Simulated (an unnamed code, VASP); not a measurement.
## PdCl in VASP and in the unnamed code

```
Pd Cl
1.0
     2.71442    0.00000    0.00000
     0.00000    2.71442    0.00000
     0.00000    0.00000    2.71442
Pd Cl
1 1
Direct
  0.00000 0.00000 0.00000
  0.50000 0.50000 0.50000
```

Alike in both runs: task relaxation of cell and atoms; functional PBE; k mesh 15 × 15 × 15; occupations fermi-dirac, width 0.08 eV; no spin polarisation.

```csv
,VASP,unnamed code
version,VASP 6.6.1,unnamed code
potentials or method,"VASP PAW PBE potentials, release 64 (Pd, Cl)","PAW with the unnamed code's default frozen-core files, scalar-relativistic"
plane-wave cutoff (eV),600,420
valence electrons in the cell,17,25
```

```tsv
	VASP	unnamed code	unnamed code less VASP
relaxed volume (Å³/atom)	17.08	17.13	+0.050
relaxed cell length with the largest relative difference (Å)	3.244	3.248	+0.0032
```

VASP's potentials hold 17 valence electrons a cell and the unnamed code's 25, so a difference there can come from the potentials and not from the codes.

Noted on VASP's run: the volume moved by over 15 %.

Time and hardware:

|  | VASP | unnamed code |
| --- | --- | --- |
| wall time | not given | 20 s |
| run on | 1 core | 1 thread |
| processor | Intel Xeon 8259CL | Intel Xeon 6975P-C (Granite Rapids) |
| launch command | `mpirun -np 1 vasp_std > vasp.out` | `dft run input.yaml --threads 1 --pin off --max-ram 2048MiB --backend cpu --events-out ev --progress --plain --runs-dir out` |

Each time is that of a single run on a shared host, so it is rough. The unnamed code's time covers its whole relaxation, of 14 steps. The unnamed code was a development build.
